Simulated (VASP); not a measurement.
# Ta3F2 (P-3m1) in VASP: a series of runs

Runs on Ta3F2. Level: PBE. Tasks: single point.

Program: VASP 6.6.1. These are calculated values, not measurements. Logs are shortened: lines on timing, memory, paths and dates and some standing lists are left out, and cuts for length are marked.

**1. The cell of the first run**

It takes space group P-3m1 (No. 164, trigonal). The conventional cell has a = 2.935 Å, b = 2.935 Å, c = 10.656 Å, α = 90.00°, β = 90.00°, γ = 120.00°. Within 3.1 Å of Ta (site symmetry 3m) lie 3 F at 2.22 Å and 9 Ta at 2.93 to 3.03 Å. Ta (site symmetry -3m) has 12 Ta at 2.93 to 3.03 Å within 3.9 Å. F (site symmetry 3m) has 3 Ta at 2.22 Å and 6 F at 2.93 Å within 3.0 Å.

**2. Single point, PBE**

INCAR

```
SYSTEM = Ta3F2
  ALGO = Normal
  EDIFF = 1E-6
  ENCUT = 600
  GGA = PE
  GGA_COMPAT = .FALSE.
  ISIF = 2
  ISMEAR = 0
  LASPH = .TRUE.
  LCHARG = .TRUE.
  LELF = .TRUE.
  LREAL = .FALSE.
  LVHAR = .TRUE.
  LWAVE = .FALSE.
  NBANDS = 32
  NELM = 120
  PREC = Accurate
  SIGMA = 0.2
```

KPOINTS

```
k-points
0
G
  6 6 2
  0 0 0
```

POSCAR

```
Ta3F2
1.0
    2.9345745842      0.0000000000      0.0000000000
   -1.4672872921      2.5414161392      0.0000000000
    0.0000000000      0.0000000000     10.6556661500
Ta F
3 2
Direct
    0.6666666667      0.3333333333      0.7645244979
    0.3333333333      0.6666666667      0.2354755021
    0.0000000000      0.0000000000      0.0000000000
    0.3333333333      0.6666666667      0.6294254491
    0.6666666667      0.3333333333      0.3705745509
```

Potentials or basis: VASP PAW PBE potentials, release 64 (Ta_pv, F).

Launch:

```sh
$ cat potpaw_PBE.64/Ta_pv/POTCAR potpaw_PBE.64/F/POTCAR > POTCAR
$ mpirun -np 1 vasp_std > vasp.out
```

OUTCAR:

```text
SYSTEM = Ta3F2
   EDIFF = 1E-6
   ENCUT = 600
   GGA = PE
   ISIF = 2
   ISMEAR = 0
   LASPH = .TRUE.
   LREAL = .FALSE.
   NELM = 120
   PREC = Accurate

 ion  position               nearest neighbor table
   1  0.667  0.333  0.765-   4 2.22   4 2.22   4 2.22   3 3.03   3 3.03   3 3.03
   2  0.333  0.667  0.235-   5 2.22   5 2.22   5 2.22   3 3.03   3 3.03   3 3.03
   3  0.000  0.000  0.000-   1 3.03   2 3.03   2 3.03   1 3.03   1 3.03   2 3.03
   4  0.333  0.667  0.629-   1 2.22   1 2.22   1 2.22
   5  0.667  0.333  0.371-   2 2.22   2 2.22   2 2.22

  LATTYP: Found a hexagonal cell.
 ALAT       =     2.9345745842
 C/A-ratio  =     3.6310769566

  Lattice vectors:

 A1 = (   2.9345745842,   0.0000000000,   0.0000000000)
 A2 = (  -1.4672872921,   2.5414161392,   0.0000000000)
 A3 = (   0.0000000000,   0.0000000000,  10.6556661500)

Analysis of symmetry for initial positions (statically):
=====================================================================
 Subroutine PRICEL returns:
 Original cell was already a primitive cell.

 Routine SETGRP: Setting up the symmetry group for a
 hexagonal supercell.

 Subroutine GETGRP returns: Found 12 space group operations
 (whereof 12 operations were pure point group operations)
 out of a pool of 24 trial point group operations.

The static configuration has the point symmetry D_3d.

Analysis of symmetry for dynamics (positions and initial velocities):
=====================================================================
 Subroutine PRICEL returns:
 Original cell was already a primitive cell.

 Routine SETGRP: Setting up the symmetry group for a
 hexagonal supercell.

 Subroutine GETGRP returns: Found 12 space group operations
 (whereof 12 operations were pure point group operations)
 out of a pool of 24 trial point group operations.

The dynamic configuration has the point symmetry D_3d.

 Subroutine INISYM returns: Found 12 space group operations
 (whereof 12 operations are pure point group operations),
 and found     1 'primitive' translations

----------------------------------------------------------------------------------------

                                     Primitive cell

  volume of cell :      79.4697

  direct lattice vectors                    reciprocal lattice vectors
     2.934574584  0.000000000  0.000000000     0.340764895  0.196740704  0.000000000
    -1.467287292  2.541416139  0.000000000     0.000000000  0.393481408  0.000000000
     0.000000000  0.000000000 10.655666150     0.000000000  0.000000000  0.093846784

  length of vectors
     2.934574584  2.934574584 10.655666150     0.393481408  0.393481408  0.093846784

  position of ions in fractional coordinates (direct lattice)
     0.666666667  0.333333333  0.764524498
     0.333333333  0.666666667  0.235475502
     0.000000000  0.000000000  0.000000000
     0.333333333  0.666666667  0.629425449
     0.666666667  0.333333333  0.370574551

  ion indices of the primitive-cell ions
   primitive index   ion index
                 1           1
                 2           2
                 3           3
                 4           4
                 5           5

----------------------------------------------------------------------------------------

 KPOINTS: k-points

Automatic generation of k-mesh.
 Grid dimensions read from file:
 generate k-points for:    6    6    2

 Generating k-lattice:

  Cartesian coordinates                     Fractional coordinates (reciprocal lattice)
     0.056794149  0.032790117  0.000000000     0.166666667  0.000000000  0.000000000
     0.000000000  0.065580235  0.000000000     0.000000000  0.166666667  0.000000000
     0.000000000  0.000000000  0.046923392     0.000000000  0.000000000  0.500000000

  Length of vectors
     0.065580235  0.065580235  0.046923392

  Shift w.r.t. Gamma in fractional coordinates (k-lattice)
     0.000000000  0.000000000  0.000000000

 Subroutine IBZKPT returns following result:
 ===========================================

 Found     14 irreducible k-points:

 Following reciprocal coordinates:
            Coordinates               Weight
  0.000000  0.000000  0.000000      1.000000
  0.166667  0.000000  0.000000      6.000000
  0.333333  0.000000  0.000000      6.000000
  0.500000 -0.000000  0.000000      3.000000
  0.166667  0.166667  0.000000      6.000000
  0.333333  0.166667  0.000000     12.000000
  0.333333  0.333333  0.000000      2.000000
  0.000000  0.000000  0.500000      1.000000
  0.166667  0.000000  0.500000      6.000000
  0.333333  0.000000  0.500000      6.000000
  0.500000 -0.000000  0.500000      3.000000
  0.166667  0.166667  0.500000      6.000000
  0.333333  0.166667  0.500000     12.000000
  0.333333  0.333333  0.500000      2.000000
   k-points           NKPTS =     14   k-points in BZ     NKDIM =     14   number of bands    NBANDS=     32
   number of dos      NEDOS =    301   number of ions     NIONS =      5
   total plane-waves  NPLWV =  51840
   dimension x,y,z NGX =    24 NGY =   24 NGZ =   90
   dimension x,y,z NGXF=    48 NGYF=   48 NGZF=  180
   ions per type =               3   2
   NGX,Y,Z   is equivalent  to a cutoff of  13.60, 13.60, 14.04 a.u.
   NGXF,Y,Z  is equivalent  to a cutoff of  27.19, 27.19, 28.08 a.u.
 SYSTEM =  Ta3F2
   PREC   = accura    normal or accurate (medium, high low for compatibility)
   ISTART =      0    job   : 0-new  1-cont  2-samecut
   ICHARG =      2    charge: 1-file 2-atom 10-const
   ISPIN  =      1    spin polarized calculation?
   LNONCOLLINEAR =      F non collinear calculations
   LSORBIT =      F    spin-orbit coupling
   LASPH  =      T    aspherical Exc in radial PAW
   ENCUT  =  600.0 eV  44.10 Ry    6.64 a.u.   5.86  5.86 21.28*2*pi/ulx,y,z
   NELM   =    120;   NELMIN=  2; NELMDL= -5     # of ELM steps
   EDIFF  = 0.1E-05   stopping-criterion for ELM
   LREAL  =      F    real-space projection
   EDIFFG = 0.1E-04   stopping-criterion for IOM
   NSW    =      0    number of steps for IOM
   IBRION =     -1    ionic relax: 0-MD 1-quasi-New 2-CG
   NFREE  =      0    steps in history (QN), initial steepest desc. (CG)
   ISIF   =      2    stress and relaxation
   ISYM   =      2    0-nonsym 1-usesym 2-fastsym
   POTIM  = 0.5000    time-step for ionic-motion
   TEBEG  =    0.0;   TEEND  =   0.0 temperature during run
   PSTRESS=    0.0 pullay stress
   NELECT =      47.0000    total number of electrons
   NUPDOWN=      -1.0000    fix difference up-down
   EMIN   =  10.00;   EMAX   =-10.00  energy-range for DOS
   EFERMI =   0.00;   METHOD = LEGACY
   ISMEAR =     0;   SIGMA  =   0.20  broadening in eV -4-tet -1-fermi 0-gaus
   EFERMI_NEDOS =   21; number of points for ismear=-14 and -15
   IALGO  =     38    algorithm
   IMIX   =      4    mixing-type and parameters
     AMIX     =   0.40;   BMIX     =  1.00
     AMIX_MAG =   1.60;   BMIX_MAG =  1.00
  volume/ion in A,a.u.               =      15.89       107.26
  Fermi-wavevector in a.u.,A,eV,Ry     =   1.374169  2.596804 25.692446  1.888342
  Thomas-Fermi vector in A             =   2.499620
   LORBIT       =      0    0 simple, 1 ext, 2 COOP (PROOUT), +10 PAW based schemes
   GGA     = PE    functional components
   LHFCALC =     F    Hartree Fock is set to
   AEXX    =    0.0000 exact exchange contribution
   IVDW    =     0    specifies the selected vdW correction
   LEPSILON=     F    determine dielectric tensor
   LRPA    =     F    only Hartree local field effects (RPA)
 non-spin polarized calculation
 Gauss-broadening in eV      SIGMA  =   0.20
  energy-cutoff  :      600.00
  volume of cell :       79.47
 maximum number of plane-waves:      2664
 NGX is ok and might be reduce to    24

 number of electron      47.0000000 magnetization

 Free energy of the ion-electron system (eV)
  ---------------------------------------------------
  ext. energy  EPLUGINS =         0.00000000
  ---------------------------------------------------
  free energy    TOTEN  =       -45.23377220 eV

  energy without entropy =      -45.17048885  energy(sigma->0) =      -45.20213053

 E-fermi :   4.6929     XC(G=0): -11.2429

 val. band max:        4.6106219519   @ k =   0.1667   0.0000   0.5000
 cond. band min:       4.9208886113   @ k =   0.5000  -0.0000   0.0000
 fundamental gap:      0.3102666594
 Fermi energy:         4.6929291532

 k-point     1 :       0.0000    0.0000    0.0000
  band No.  band energies     occupation
      1     -30.5415      2.00000
      2     -30.4687      2.00000
      3     -29.8175      2.00000
      4     -29.8175      2.00000
      5     -29.8164      2.00000
      6     -29.8164      2.00000
[... 24 lines left out ...]
     31       7.7580      0.00000
     32       8.0339      0.00000

 k-point     2 :       0.1667    0.0000    0.0000
  band No.  band energies     occupation
      1     -30.4750      2.00000
      2     -30.4245      2.00000
      3     -30.0850      2.00000
      4     -30.0699      2.00000
      5     -29.8737      2.00000
      6     -29.8718      2.00000
[... 24 lines left out ...]
     31       7.5082      0.00000
     32       8.2222      0.00000

 k-point     3 :       0.3333    0.0000    0.0000
  band No.  band energies     occupation
      1     -30.5827      2.00000
      2     -30.5722      2.00000
      3     -30.3307      2.00000
      4     -30.3119      2.00000
      5     -29.9840      2.00000
      6     -29.9809      2.00000
[... 24 lines left out ...]
     31       8.5697      0.00000
     32       9.3829      0.00000

 k-point     4 :       0.5000   -0.0000    0.0000
  band No.  band energies     occupation
      1     -30.8104      2.00000
      2     -30.7942      2.00000
      3     -30.2969      2.00000
      4     -30.2453      2.00000
      5     -30.0383      2.00000
      6     -30.0346      2.00000
[... 304 lines left out ...]
     31       8.3344      0.00000
     32       9.0359      0.00000

 k-point    13 :       0.3333    0.1667    0.5000
  band No.  band energies     occupation
      1     -30.6882      2.00000
      2     -30.6750      2.00000
      3     -30.2802      2.00000
      4     -30.2577      2.00000
      5     -30.1736      2.00000
      6     -30.1695      2.00000
[... 24 lines left out ...]
     31       9.2638      0.00000
     32      10.1470      0.00000

 k-point    14 :       0.3333    0.3333    0.5000
  band No.  band energies     occupation
      1     -30.5428      2.00000
      2     -30.5428      2.00000
      3     -30.4776      2.00000
      4     -30.4571      2.00000
      5     -30.2358      2.00000
      6     -30.2358      2.00000
[... 24 lines left out ...]
     31       8.6427      0.00000
     32       9.7335      0.00000

------------------------ aborting loop because EDIFF is reached ----------------------------------------

  FORCE on cell =-STRESS in cart. coord.  units (eV):
  Direction    XX          YY          ZZ          XY          YZ          ZX
  --------------------------------------------------------------------------------------
  -------------------------------------------------------------------------------------
  Total        0.0955833      0.0955833      0.2761111      0.0000000      0.0000000      0.0000000
  in kB        1.9270413      1.9270413      5.5666370      0.0000000      0.0000000      0.0000000
  external PRESSURE =       3.1402399 kB  Pullay stress =       0.0000000 kB

 VOLUME and BASIS-vectors are now :
 -----------------------------------------------------------------------------
  energy-cutoff  :      600.00
  volume of cell :       79.47
      direct lattice vectors                 reciprocal lattice vectors
     2.934574584  0.000000000  0.000000000     0.340764895  0.196740704  0.000000000
    -1.467287292  2.541416139  0.000000000     0.000000000  0.393481408  0.000000000
     0.000000000  0.000000000 10.655666150     0.000000000  0.000000000  0.093846784

 POSITION                                       TOTAL-FORCE (eV/Angst)
 -----------------------------------------------------------------------------------
      1.46729      0.84714      8.14652         0.000000     -0.000000      0.050794
     -0.00000      1.69428      2.50915         0.000000      0.000000     -0.050794
      0.00000      0.00000      0.00000         0.000000      0.000000      0.000000
     -0.00000      1.69428      6.70695         0.000000     -0.000000     -0.035313
      1.46729      0.84714      3.94872        -0.000000      0.000000      0.035313
 -----------------------------------------------------------------------------------
    total drift:                                0.000000      0.000000      0.000000

  FREE ENERGIE OF THE ION-ELECTRON SYSTEM (eV)
  ---------------------------------------------------
  free  energy   TOTEN  =       -45.2337722028 eV

  energy  without entropy=      -45.1704888536  energy(sigma->0) =      -45.20213053
```

It took 38 s on 1 thread of Intel Xeon 8481C, shared host; peak memory 0.23 GiB.

What came out:

```yaml
Free_energy: -45.2338 eV
Pressure: 0.3 GPa
Largest_force: 0.051 eV/Å
Band_gap_on_the_k_mesh: zero (an odd number of electrons rules out a gap without spin polarisation)
```

Forces on the atoms (eV/Å):
```
Ta   0.000  0.000  0.051
Ta   0.000  0.000 -0.051
Ta   0.000  0.000  0.000
F    0.000  0.000 -0.035
F    0.000  0.000  0.035
```

Levels at points of the mesh, in eV from the Fermi level:
```tsv
k point	band 19	band 20	band 21	band 22	band 23	band 24	band 25	band 26	band 27	band 28
(0.00, 0.00, 0.00)	-3.95	-3.90	-0.95	-0.47	0.27	0.27	0.50	0.50	0.93	0.93
(0.50, 0.00, 0.00)	-3.38	-2.92	-2.65	-1.10	-0.83	0.23	1.26	2.84	4.08	4.40
(0.00, 0.00, 0.50)	-4.25	-3.69	-0.93	-0.47	0.27	0.27	0.49	0.49	0.93	0.93
(0.50, 0.00, 0.50)	-3.34	-2.97	-2.65	-1.07	-0.83	0.24	1.26	2.85	4.05	4.46
```

Caveat: the k points lie up to 0.41 Å⁻¹ apart, too coarse for converged energies and pressures of a metal; spin-orbit coupling is left out, which moves the levels of the heavy elements.

**3. Single point, PBE**

INCAR

```
SYSTEM = Ta3F2
PREC = Accurate
ENCUT = 600
EDIFF = 1E-6
ISMEAR = 0
SIGMA = 0.1
LREAL = .False.
LASPH = .True.
NELM = 120
ALGO = Normal
ISIF = 2
LWAVE = .False.
LCHARG = .False.
GGA = PE
NBANDS = 32
GGA_COMPAT = .False.
```

KPOINTS

```
Automatic mesh
0
Gamma
  6 6 2
  0 0 0
```

POSCAR is that of step 2.

Potentials or basis: VASP PAW PBE potentials, release 64 (Ta_pv, F).

Launch:

```sh
$ cat potpaw_PBE.64/Ta_pv/POTCAR potpaw_PBE.64/F/POTCAR > POTCAR
$ mpirun -np 1 vasp_std > vasp.out
```

Wall time 55 s (1 thread of Intel Xeon 8481C, shared host); peak memory 0.23 GiB.

Results (log left out):

| Quantity | Value |
| --- | --- |
| Free energy | -45.2056 eV |
| Pressure | 0.3 GPa |
| Largest force | 0.038 eV/Å |
| Band gap on the k mesh | zero (an odd number of electrons rules out a gap without spin polarisation) |

Forces on the atoms (eV/Å):
```
Ta   0.000  0.000  0.038
Ta   0.000  0.000 -0.038
Ta   0.000  0.000  0.000
F    0.000  0.000 -0.028
F    0.000  0.000  0.028
```

Stress tensor (GPa, compression positive):
```
0.11 0.00 0.00
0.00 0.11 0.00
0.00 0.00 0.57
```

Levels at points of the mesh, in eV from the Fermi level:
```tsv
k point	band 21	band 22	band 23	band 24	band 25	band 26
(0.00, 0.00, 0.00)	-0.90	-0.42	0.32	0.32	0.55	0.55
(0.50, 0.00, 0.00)	-2.60	-1.04	-0.77	0.28	1.32	2.89
(0.00, 0.00, 0.50)	-0.88	-0.42	0.32	0.32	0.54	0.54
(0.50, 0.00, 0.50)	-2.60	-1.02	-0.78	0.29	1.31	2.90
```

Caveat: the k points lie up to 0.41 Å⁻¹ apart, too coarse for converged energies and pressures of a metal; spin-orbit coupling is left out, which moves the levels of the heavy elements.

The gap in the log of VASP goes by the Fermi energy; the results here count the filled bands.